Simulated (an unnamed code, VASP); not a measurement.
**Two plane-wave programs on InP**

```
In P
1.0
     0.02198    2.93050    2.93050
     2.95248    0.00000    2.95248
     2.93050    2.93050    0.02198
In P
1 1
Direct
  0.00000 0.00000 0.00000
  0.75000 0.75000 0.75000
```

Change from the starting cell: strain +0.0150 x Voigt [0, 0, 0, 0, 1, 0], atoms carried along.

Alike in both runs: task single point; functional LDA; k mesh 4 × 4 × 4; occupations gaussian, width 0.05 eV; no spin polarisation.

|  | VASP | unnamed code |
| --- | --- | --- |
| version | VASP 6.6.1 | unnamed code |
| potentials or method | VASP PAW LDA potentials, release 64 (In_d, P), cutoff 500 eV | scalar-relativistic, plane waves, PAW |
| valence electrons in the cell | 18 | 18 |

```tsv
	VASP	unnamed code	unnamed code less VASP
gap on the k mesh at the Fermi level (eV)	0.47	0.44	-0.028
least direct gap on the mesh (eV)	0.47	0.44	-0.028
pressure (GPa)	-1.0	-1.0	-0.02
traceless stress, the component that is largest in VASP (GPa)	-1.00	-1.00	+0.004
rms of the force components (eV/Å)	0.064	0.064	+0.0001
```

LDA's correlation is that of Perdew and Zunger in VASP and of Perdew and Wang (1992) in the unnamed code. Atom by atom the forces differ by 0.000 eV/Å (rms over components).

The k mesh is coarse, so the values compare programs but aren't converged.

How long it took:

- unnamed code: 4.1 s of wall time on 1 thread of an Intel Xeon at 2.5 GHz (Skylake/Cascade Lake), started by `dft run input.yaml --threads 1 --pin off --max-ram 2560MiB --backend cpu --events-out ev --progress --plain --runs-dir out`.

Each run was timed once on a host shared with other jobs, which can slow it. A run may also have computed things that aren't shown. The unnamed code was a development build. These times show the scale of the cost.
